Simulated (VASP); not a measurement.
Here is a VASP 6.6.1 calculation.

The input INCAR:

```
ALGO = Normal
EDIFF = 1E-6
ENCUT = 600
GGA = PE
GGA_COMPAT = False
ISIF = 2
ISMEAR = 0
LASPH = True
LCHARG = True
LELF = True
LREAL = False
LVHAR = True
LWAVE = False
NBANDS = 14
NELM = 120
PREC = Accurate
SIGMA = 0.1
```

KPOINTS

```
Automatic mesh
0
Gamma
  10 10 10
  0.5 0.5 0.5
```

The input POSCAR:

```
Mg3B2
1.0
   -2.7432761249      2.7432761249      3.0037164217
    2.7432761249     -2.7432761249      3.0037164217
    2.7432761249      2.7432761249     -3.0037164217
Mg B
3 2
Direct
    0.5000000000      0.0000000000      0.5000000000
    0.0000000000      0.5000000000      0.5000000000
    0.0000000000      0.0000000000      0.0000000000
    0.6316585477      0.6316585477      0.0000000000
    0.3683414523      0.3683414523      0.0000000000
```

Potentials or basis: VASP PAW PBE potentials, release 64 (Mg, B).

Launch:

```sh
$ cat potpaw_PBE.64/Mg/POTCAR potpaw_PBE.64/B/POTCAR > POTCAR
$ mpirun -np 1 vasp_std > vasp.out
```

(1) Estimate the largest force.

(2) Predict the band gap on the k mesh.

(3) Predict the pressure.

## Answers

(1) 0.020 eV/Å.

(2) zero (bands 6 and 7 overlap by 1.25 eV).

(3) -0.1 GPa.

The PBE single point behind this (5 atoms in its input) took 1.9 min of wall time on one MPI rank of Intel Xeon 8481C. The host was shared with other jobs.
